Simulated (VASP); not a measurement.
A run of VASP 6.6.1 is set up as follows.

INCAR

```
PREC     = Accurate       # precision mode
ENCUT    = 420            # plane-wave cutoff, eV
EDIFF    = 1E-6           # SCF threshold, eV
ISMEAR   = -1             # smearing method
SIGMA    = 0.01           # smearing width, eV
LREAL    = Auto         
LASPH    = T              # aspherical terms in the spheres
NELM     = 120            # most SCF steps
ALGO     = Normal         # electronic algorithm
ISIF     = 2              # what is computed and relaxed
LWAVE    = F              # write WAVECAR
LCHARG   = F              # write CHGCAR
GGA      = PE             # functional
NELECT   = 130.0        
NBANDS   = 86             # bands
GGA_COMPAT= F
```

Contents of KPOINTS:

```
Automatic mesh
0
Gamma
  1 1 1
```

POSCAR

```
B16P16H
1.0
   -4.5480984000      4.5480984000     -4.5480984000
    4.5480984000      4.5480984000      4.5480984000
    4.5480984000     -4.5480984000     -4.5480984000
B P H
16 16 1
Direct
   -0.0000684902     -0.0015304198     -0.0012119351
   -0.0029654152      0.2447877997      0.7477914286
    0.0011592757      0.4991037573      0.4994053119
    0.0041012745      0.7482986736      0.2513468046
    0.2504637982     -0.0023986948      0.7487018091
    0.2512833715      0.2488856662      0.4993607878
    0.2490485914      0.4967774004      0.2461870658
    0.2468032574      0.7483175826     -0.0039136137
    0.5005588709     -0.0001367605      0.4977339540
    0.5005441395      0.2520320361      0.2513372402
    0.5005601902      0.4943613357     -0.0040038712
    0.5005360042      0.7482670120      0.7497324596
    0.7543057995      0.0020600918      0.2498170444
    0.7506487766      0.2476875830     -0.0012178716
    0.7498498713      0.4981839223      0.7486609129
    0.7520334213      0.7482917476      0.4976650241
   -0.0000702491     -0.0045200209      0.7473290376
    0.0026674885      0.2504127879      0.4998803456
    0.0011806033      0.4960987651      0.2479681398
   -0.0015222846      0.7483040604     -0.0021901461
    0.2533556662      0.0004565644      0.5001716761
    0.2482893730      0.2489471204      0.2479690193
    0.2494305092      0.4971390900     -0.0044700000
    0.2481274372      0.7483385804      0.7478935592
    0.5005540337     -0.0003181549      0.2467244332
    0.5005597504      0.2463897879     -0.0021562858
    0.5005631584      0.4957855573      0.7478437582
    0.5005441395      0.7482813037      0.4953129422
    0.7529558947      0.0007358020      0.0002955081
    0.7477563590      0.2476618580      0.7473499254
    0.7528034134      0.5012099123      0.5002339000
    0.7516520531      0.7482603059      0.2466274696
    0.5006629804      0.7489214613      0.1270513408
```

Potentials or basis: VASP PAW PBE potentials, release 64 (B, P, H).

Command:

```console
$ cat potpaw_PBE.64/B/POTCAR potpaw_PBE.64/P/POTCAR potpaw_PBE.64/H/POTCAR > POTCAR
$ mpirun -np 1 vasp_gam > vasp.out
```

(1) Estimate the largest force.

## Answers

(1) 0.756 eV/Å.

Caveat: the k points lie up to 0.98 Å⁻¹ apart; the cell carries a net charge on a neutralising background, which shifts energy and pressure.

Timing: the PBE single point behind this (33 atoms in its input) took 1.7 min on one MPI rank of AMD EPYC 7R13. The host was shared, so the time is rough.
